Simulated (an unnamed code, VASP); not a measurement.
# One calculation of TlBr3, two programs

```xyz
4
Lattice="4.9552 0.0000 0.0000 0.0000 4.9552 0.0000 0.0000 0.0000 4.9552" Properties=species:S:1:pos:R:3 pbc="T T T"
Tl    0.0000    0.0000    0.0000
Br    0.0000    2.4776    2.4776
Br    2.4776    0.0000    2.4776
Br    2.4776    2.4776    0.0000
```

Alike in both runs: functional r2SCAN; k mesh 8 × 8 × 8; occupations gaussian, width 0.1 eV; no spin polarisation.

The unnamed code relaxed the structure, and its values are those at the end. VASP's run is a single point on that final structure, the one shown.

|  | VASP | unnamed code |
| --- | --- | --- |
| version | VASP 6.6.1 | unnamed code |
| potentials or method | VASP PAW PBE potentials, release 64 (Tl_d, Br) | scalar-relativistic, plane waves, PAW |
| plane-wave cutoff (eV) | 520 | 500 |
| valence electrons in the cell | 34 | 34 |

|  | VASP | unnamed code | unnamed code less VASP |
| --- | --- | --- | --- |
| gap on the k mesh at the Fermi level (eV) | none | none | - |
| pressure (GPa) | 0.0 | 0.0 | +0.03 |

VASP's potentials were made for PBE, not for r2SCAN. A gap of «none» marks a metal or a gap that the smearing closes.

Neither program's run includes spin-orbit coupling.

Cost of the runs:

- unnamed code: 135 s of wall time on 1 thread of an Arm Neoverse V2, started by `dft run input.yaml --threads 1 --pin off --max-ram 2560MiB --backend cpu --events-out ev --progress --plain --runs-dir out`.

Each run was timed once on a host shared with other jobs, which can slow it. The unnamed code's time covers its whole relaxation, of 7 steps. The unnamed code was a development build.
